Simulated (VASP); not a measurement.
# RbSnPt (P1) in VASP: single point with r2SCAN

Aim: the single point of RbSnPt with r2SCAN.

All numbers are computed with VASP 6.6.1; they aren't measurements. Logs are shortened: lines on timing, memory, paths and dates and some standing lists are left out, and cuts for length are marked.

### 1 The cell of the first run

The typed cell holds 3 atoms: a = 5.145 Å, b = 5.028 Å, c = 5.224 Å, α = 56.23°, β = 57.49°, γ = 56.97°.

### 2 Single point, r2SCAN

POSCAR

```
RbSnPt
1.0
    0.1435990000      3.6598320000      3.6134350000
    3.5864530000      0.2407820000      3.5162520000
    3.7049910000      3.6811880000      0.1222430000
Rb Sn Pt
1 1 1
Direct
    0.4731620000      0.4788960000      0.5160140000
    0.0509710000      0.9074060000      0.9841330000
    0.8109610000      0.6976810000      0.7893290000
```

INCAR.step1

```
  PREC = Accurate
  ENCUT = 440
  ISMEAR = 0
  SIGMA = 0.0737
  LREAL = F
  LASPH = T
  NELM = 120
  NBANDS = 24
  GGA = PE
  ALGO = Normal
  EDIFF = 1E-5
  LWAVE = T
  LCHARG = F
  GGA_COMPAT = F
```

INCAR.step2

```
  PREC = Accurate
  ENCUT = 440
  EDIFF = 1E-6
  ISMEAR = 0
  SIGMA = 0.0737
  LREAL = F
  LASPH = T
  NELM = 120
  ALGO = Normal
  ISIF = 2
  LWAVE = F
  LCHARG = T
  METAGGA = R2SCAN
  LMIXTAU = T
  LELF = T
  LVHAR = T
  NBANDS = 24
  ISTART = 1
  GGA_COMPAT = F
```

KPOINTS

```
Automatic mesh
0
Gamma
  5 5 5
  0.5 0 0.5
```

Potentials or basis: VASP PAW PBE potentials, release 64 (Rb_sv, Sn_d, Pt).

Launch:

```
> cat potpaw_PBE.64/Rb_sv/POTCAR potpaw_PBE.64/Sn_d/POTCAR potpaw_PBE.64/Pt/POTCAR > POTCAR
> cp INCAR.step1 INCAR
> mpirun -np 1 vasp_std > vasp.out
> cp INCAR.step2 INCAR
> mpirun -np 1 vasp_std > vasp.out
```

OUTCAR:

```text
PREC = Accurate
   ENCUT = 440
   EDIFF = 1E-6
   ISMEAR = 0
   LREAL = F
   LASPH = T
   NELM = 120
   ISIF = 2
   METAGGA = R2SCAN
   ISTART = 1

 ion  position               nearest neighbor table
   1  0.473  0.479  0.516-   3 2.70   3 3.00   3 3.08   2 3.22   2 3.44   2 3.50   2 3.56   3 3.57
                             2 3.71   2 3.94
   2  0.051  0.907  0.984-   3 2.76   3 3.14   3 3.14   1 3.22   3 3.35   1 3.44   1 3.50   1 3.56
                             1 3.71   1 3.94
   3  0.811  0.698  0.789-   1 2.70   2 2.76   1 3.00   1 3.08   2 3.14   2 3.14   2 3.35   1 3.57

  LATTYP: Found a triclinic cell.
 ALAT       =     8.3049548559
 B/A-ratio  =     0.5820893869
 C/A-ratio  =     0.6195199681
 COS(alpha) =     0.0138425537
 COS(beta)  =     0.2975499747
 COS(gamma) =     0.8566974139

  Lattice vectors:

 A1 = (   3.3243160000,  -6.8594560000,   3.2968260000)
 A2 = (  -0.1185380000,  -3.4404060000,   3.3940090000)
 A3 = (  -0.1435990000,  -3.6598320000,  -3.6134350000)

Analysis of symmetry for initial positions (statically):
=====================================================================
 Subroutine PRICEL returns:
 Original cell was already a primitive cell.

 Routine SETGRP: Setting up the symmetry group for a
 triclinic supercell.

 Subroutine GETGRP returns: Found  1 space group operations
 (whereof  1 operations were pure point group operations)
 out of a pool of  2 trial point group operations.

The static configuration has the point symmetry C_1 .

Analysis of symmetry for dynamics (positions and initial velocities):
=====================================================================
 Subroutine PRICEL returns:
 Original cell was already a primitive cell.

 Routine SETGRP: Setting up the symmetry group for a
 triclinic supercell.

 Subroutine GETGRP returns: Found  1 space group operations
 (whereof  1 operations were pure point group operations)
 out of a pool of  2 trial point group operations.

The dynamic configuration has the point symmetry C_1 .

 Subroutine INISYM returns: Found  1 space group operations
 (whereof  1 operations are pure point group operations),
 and found     1 'primitive' translations

----------------------------------------------------------------------------------------

                                     Primitive cell

  volume of cell :      88.7026

  direct lattice vectors                    reciprocal lattice vectors
     0.143599000  3.659832000  3.613435000    -0.145593847  0.141926676  0.138781890
     3.586453000  0.240782000  3.516252000     0.144915106 -0.150730556  0.146906987
     3.704991000  3.681188000  0.122243000     0.135270481  0.140407231 -0.147585769

  length of vectors
     5.145085368  5.028384355  5.224274759     0.246173034  0.255542074  0.244527816

  position of ions in fractional coordinates (direct lattice)
     0.473162000  0.478896000  0.516014000
     0.050971000  0.907406000  0.984133000
     0.810961000  0.697681000  0.789329000

  ion indices of the primitive-cell ions
   primitive index   ion index
                 1           1
                 2           2
                 3           3

----------------------------------------------------------------------------------------

 KPOINTS: Automatic mesh

Automatic generation of k-mesh.
 Grid dimensions read from file:
 generate k-points for:    5    5    5

 Generating k-lattice:

  Cartesian coordinates                     Fractional coordinates (reciprocal lattice)
    -0.029118769  0.028385335  0.027756378     0.200000000  0.000000000 -0.000000000
     0.028983021 -0.030146111  0.029381397     0.000000000  0.200000000  0.000000000
     0.027054096  0.028081446 -0.029517154    -0.000000000  0.000000000  0.200000000

  Length of vectors
     0.049234607  0.051108415  0.048905563

  Shift w.r.t. Gamma in fractional coordinates (k-lattice)
     0.500000000  0.000000000  0.500000000

 Subroutine IBZKPT returns following result:
 ===========================================

 Found     63 irreducible k-points:

 Following reciprocal coordinates:
            Coordinates               Weight
  0.100000 -0.000000  0.100000      2.000000
  0.300000 -0.000000  0.100000      2.000000
  0.500000  0.000000  0.100000      2.000000
 -0.300000  0.000000  0.100000      2.000000
 -0.100000  0.000000  0.100000      2.000000
  0.100000  0.200000  0.100000      2.000000
[... 16 lines left out ...]
  0.500000 -0.200000  0.100000      2.000000
 -0.300000 -0.200000  0.100000      2.000000
 [... further k-points ...]
   k-points           NKPTS =     63   k-points in BZ     NKDIM =     63   number of bands    NBANDS=     24
   number of dos      NEDOS =    301   number of ions     NIONS =      3
   total plane-waves  NPLWV =  46656
   dimension x,y,z NGX =    36 NGY =   36 NGZ =   36
   dimension x,y,z NGXF=    72 NGYF=   72 NGZF=   72
   ions per type =               1   1   1
   NGX,Y,Z   is equivalent  to a cutoff of  11.63, 11.90, 11.46 a.u.
   NGXF,Y,Z  is equivalent  to a cutoff of  23.26, 23.80, 22.91 a.u.
 SYSTEM =  unknown system
   PREC   = accura    normal or accurate (medium, high low for compatibility)
   ISTART =      1    job   : 0-new  1-cont  2-samecut
   ICHARG =      0    charge: 1-file 2-atom 10-const
   ISPIN  =      1    spin polarized calculation?
   LNONCOLLINEAR =      F non collinear calculations
   LSORBIT =      F    spin-orbit coupling
   LASPH  =      T    aspherical Exc in radial PAW
   ENCUT  =  440.0 eV  32.34 Ry    5.69 a.u.   8.80  8.60  8.94*2*pi/ulx,y,z
   NELM   =    120;   NELMIN=  2; NELMDL=  0     # of ELM steps
   EDIFF  = 0.1E-05   stopping-criterion for ELM
   LREAL  =      F    real-space projection
   EDIFFG = 0.1E-04   stopping-criterion for IOM
   NSW    =      0    number of steps for IOM
   IBRION =     -1    ionic relax: 0-MD 1-quasi-New 2-CG
   NFREE  =      0    steps in history (QN), initial steepest desc. (CG)
   ISIF   =      2    stress and relaxation
   ISYM   =      2    0-nonsym 1-usesym 2-fastsym
   POTIM  = 0.5000    time-step for ionic-motion
   TEBEG  =    0.0;   TEEND  =   0.0 temperature during run
   PSTRESS=    0.0 pullay stress
   NELECT =      33.0000    total number of electrons
   NUPDOWN=      -1.0000    fix difference up-down
   EMIN   =  10.00;   EMAX   =-10.00  energy-range for DOS
   EFERMI =   0.00;   METHOD = LEGACY
   ISMEAR =     0;   SIGMA  =   0.07  broadening in eV -4-tet -1-fermi 0-gaus
   EFERMI_NEDOS =   21; number of points for ismear=-14 and -15
   IALGO  =     38    algorithm
   IMIX   =      4    mixing-type and parameters
     AMIX     =   0.40;   BMIX     =  1.00
     AMIX_MAG =   1.60;   BMIX_MAG =  1.00
  volume/ion in A,a.u.               =      29.57       199.53
  Fermi-wavevector in a.u.,A,eV,Ry     =   1.177427  2.225015 18.862229  1.386335
  Thomas-Fermi vector in A             =   2.313774
   LORBIT       =      0    0 simple, 1 ext, 2 COOP (PROOUT), +10 PAW based schemes
   METAGGA = R2SCAN    functional components
   LHFCALC =     F    Hartree Fock is set to
   AEXX    =    0.0000 exact exchange contribution
   IVDW    =     0    specifies the selected vdW correction
   LEPSILON=     F    determine dielectric tensor
   LRPA    =     F    only Hartree local field effects (RPA)
 non-spin polarized calculation
 Gauss-broadening in eV      SIGMA  =   0.07
  energy-cutoff  :      440.00
  volume of cell :       88.70
 maximum number of plane-waves:      1877
   NGX = 17   NGY = 17   NGZ = 17

 number of electron      33.0000002 magnetization

 Free energy of the ion-electron system (eV)
  ---------------------------------------------------
  ext. energy  EPLUGINS =         0.00000000
  ---------------------------------------------------
  free energy    TOTEN  =       -89.07840790 eV

  energy without entropy =      -89.07312987  energy(sigma->0) =      -89.07576889

 E-fermi :   4.2602     XC(G=0):  -9.9585

 val. band max:        4.2579000225   @ k =  -0.1000  -0.4000   0.1000
 cond. band min:       4.2670095313   @ k =  -0.1000   0.4000   0.5000
 fundamental gap:      0.0091095087
 Fermi energy:         4.2602203097

 k-point     1 :       0.1000   -0.0000    0.1000
  band No.  band energies     occupation
      1     -23.5794      2.00000
      2     -18.0730      2.00000
      3     -18.0685      2.00000
      4     -18.0205      2.00000
      5     -17.9966      2.00000
      6     -17.9950      2.00000
[... 16 lines left out ...]
     23      10.6919      0.00000
     24      10.9192      0.00000

 k-point     2 :       0.3000   -0.0000    0.1000
  band No.  band energies     occupation
      1     -23.5730      2.00000
      2     -18.0731      2.00000
      3     -18.0673      2.00000
      4     -18.0210      2.00000
      5     -17.9972      2.00000
      6     -17.9944      2.00000
[... 16 lines left out ...]
     23      11.4569      0.00000
     24      12.0163      0.00000

 k-point     3 :       0.5000    0.0000    0.1000
  band No.  band energies     occupation
      1     -23.5669      2.00000
      2     -18.0729      2.00000
      3     -18.0663      2.00000
      4     -18.0214      2.00000
      5     -17.9976      2.00000
      6     -17.9939      2.00000
[... 16 lines left out ...]
     23      11.4564      0.00000
     24      12.4615      0.00000
[... 514 lines left out ...]
 k-point    23 :       0.5000   -0.2000    0.1000
  band No.  band energies     occupation
      1     -23.5661      2.00000
      2     -18.0716      2.00000
      3     -18.0666      2.00000
      4     -18.0207      2.00000
      5     -17.9969      2.00000
      6     -17.9942      2.00000
[... 16 lines left out ...]
     23      11.5112      0.00000
     24      11.9989      0.00000

 k-point    24 :      -0.3000   -0.2000    0.1000
  band No.  band energies     occupation
      1     -23.5698      2.00000
      2     -18.0710      2.00000
      3     -18.0679      2.00000
      4     -18.0207      2.00000
      5     -17.9969      2.00000
      6     -17.9945      2.00000
[... 16 lines left out ...]
     23      11.5022      0.00000
     24      11.9383      0.00000

 [... further k-points ...]

------------------------ aborting loop because EDIFF is reached ----------------------------------------

  FORCE on cell =-STRESS in cart. coord.  units (eV):
  Direction    XX          YY          ZZ          XY          YZ          ZX
  --------------------------------------------------------------------------------------
  -------------------------------------------------------------------------------------
  Total        2.0558054     -0.0112046      0.8213194     -0.9616544     -0.2973177     -2.3424566
  in kB       37.1326807     -0.2023813     14.8349603    -17.3697400     -5.3702573    -42.3102752
  external PRESSURE =      17.2550866 kB  Pullay stress =       0.0000000 kB

 VOLUME and BASIS-vectors are now :
 -----------------------------------------------------------------------------
  energy-cutoff  :      440.00
  volume of cell :       88.70
      direct lattice vectors                 reciprocal lattice vectors
     0.143599000  3.659832000  3.613435000    -0.145593847  0.141926676  0.138781890
     3.586453000  0.240782000  3.516252000     0.144915106 -0.150730556  0.146906987
     3.704991000  3.681188000  0.122243000     0.135270481  0.140407231 -0.147585769

 POSITION                                       TOTAL-FORCE (eV/Angst)
 -----------------------------------------------------------------------------------
      3.69731      3.74655      3.45674        -1.115353      0.971136      0.851586
      6.90789      4.02781      3.49515         0.992380     -0.169349      0.231393
      5.54311      6.04164      5.48007         0.122974     -0.801787     -1.082979
 -----------------------------------------------------------------------------------
    total drift:                               -0.000213      0.000891      0.000493

  FREE ENERGIE OF THE ION-ELECTRON SYSTEM (eV)
  ---------------------------------------------------
  free  energy   TOTEN  =       -89.0784079027 eV

  energy  without entropy=      -89.0731298745  energy(sigma->0) =      -89.07576889
```

Run time: 12 min. Hardware: 1 thread of Intel Xeon 8481C, shared host; peak memory 0.29 GiB.

Results:

```yaml
Free_energy: -89.0784 eV
Pressure: 1.7 GPa
Largest_force: 1.707 eV/Å
Band_gap_on_the_k_mesh: zero (an odd number of electrons rules out a gap without spin polarisation)
```

Forces in eV/Å, atoms in the order of the input:
```
Rb  -1.115  0.971  0.852
Sn   0.992 -0.169  0.231
Pt   0.123 -0.802 -1.083
```

Levels at points of the mesh, in eV from the Fermi level:
```tsv
k point	band 13	band 14	band 15	band 16	band 17	band 18	band 19	band 20	band 21	band 22
(0.50, 0.00, 0.50)	-2.55	-2.49	-2.23	-2.00	0.34	0.45	2.13	4.30	6.25	7.42
```

Caveat: the PAW data sets were made with another functional, which shifts forces and pressure a little; spin-orbit coupling is left out, which moves the levels of the heavy elements.
